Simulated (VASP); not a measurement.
A run of VASP 6.6.1:

Contents of POSCAR:

```
MoS
1.0
    0.0000000000      2.5873139140      2.5873139139
    5.1532749997      2.5873139140      2.5873139139
    5.1532749997      5.1746278279     -0.0000000002
Mo S
2 2
Direct
    0.5000000000      0.5000000000      0.0000000000
    0.5000000000      0.5000000000      0.5000000000
    0.0000000000      0.0000000000      0.0000000000
    0.0000000000      0.0000000000      0.5000000000
```

INCAR.step1

```
PREC = Accurate
ENCUT = 520
ISMEAR = 0
SIGMA = 0.05
LREAL = F
LASPH = T
NELM = 150
ISPIN = 2
MAGMOM = 2.28 -2.28 0 0
LMAXMIX = 4
NBANDS = 32
GGA = PE
ALGO = Normal
EDIFF = 1E-4
LWAVE = T
LCHARG = F
```

Contents of INCAR.step2:

```
PREC = Accurate
ENCUT = 520
EDIFF = 1E-6
ISMEAR = 0
SIGMA = 0.05
LREAL = F
LASPH = T
NELM = 150
ALGO = Normal
ISIF = 2
LWAVE = F
LCHARG = T
ISPIN = 2
MAGMOM = 2.28 -2.28 0 0
LORBIT = 11
LMAXMIX = 4
METAGGA = R2SCAN
LMIXTAU = T
LELF = T
LVHAR = T
NBANDS = 32
ISTART = 1
```

The input KPOINTS:

```
regular mesh
0
Gamma
  12 12 6
```

Potentials or basis: VASP PAW PBE potentials, release 64 (Mo_sv, S).

Run with:

```console
$ cat potpaw_PBE.64/Mo_sv/POTCAR potpaw_PBE.64/S/POTCAR > POTCAR
$ cp INCAR.step1 INCAR
$ mpirun -np 1 vasp_std > vasp.out
$ cp INCAR.step2 INCAR
$ mpirun -np 1 vasp_std > vasp.out
```

Hardware: 1 thread of Oxide Virtual Turin-like Processor, with other jobs on the host.

Estimate the wall time of this run.

It took 96 min on 1 thread of Oxide Virtual Turin-like Processor, with other jobs on the host, peak memory 0.52 GiB. Counts: k points 100.
